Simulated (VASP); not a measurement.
A run of VASP 6.6.1 is set up as follows.

The input INCAR:

```
PREC     = Accurate       # precision mode
ENCUT    = 500            # plane-wave cutoff, eV
EDIFF    = 1E-6           # SCF threshold, eV
ISMEAR   = 0              # smearing method
SIGMA    = 0.1            # smearing width, eV
LREAL    = False          # projectors in reciprocal space
LASPH    = True           # aspherical terms in the spheres
NELM     = 120            # most SCF steps
ALGO     = Normal         # electronic algorithm
ISIF     = 2              # what is computed and relaxed
LWAVE    = False          # write WAVECAR
LCHARG   = True           # write CHGCAR
GGA      = PE             # functional
LELF     = True           # ELF
LVHAR    = True         
NBANDS   = 60             # bands
GGA_COMPAT= False
```

KPOINTS

```
regular mesh
0
Gamma
  4 4 4
```

File POSCAR:

```
Zr3W
1.0
    5.4941510354      0.0000000000      0.0000000000
    0.0000000000      5.4941510354      0.0000000000
    0.0000000000      0.0000000000      5.4941510354
Zr W
6 2
Direct
    0.2500000000      0.0000000000      0.5000000000
    0.5000000000      0.7500000000      0.0000000000
    0.7500000000      0.0000000000      0.5000000000
    0.5000000000      0.2500000000      0.0000000000
    0.0000000000      0.5000000000      0.7500000000
    0.0000000000      0.5000000000      0.2500000000
    0.0000000000      0.0000000000      0.0000000000
    0.5000000000      0.5000000000      0.5000000000
```

Potentials or basis: VASP PAW PBE potentials, release 64 (Zr_sv, W_sv).

Command:

```console
$ cat potpaw_PBE.64/Zr_sv/POTCAR potpaw_PBE.64/W_sv/POTCAR > POTCAR
$ mpirun -np 1 vasp_std > vasp.out
```

(1) What does it give for the band gap on the k mesh?

(2) What does it give for the pressure?

## Answers

(1) zero (bands 50 and 51 overlap by 0.21 eV).

(2) 0.1 GPa.

Caveat: spin-orbit coupling is left out, which moves the levels of the heavy elements.

Cost: the PBE single point behind this (8 atoms in its input) took 1.9 min of wall time on one MPI rank of Intel Xeon 8259CL. The host was shared, so the time is rough.
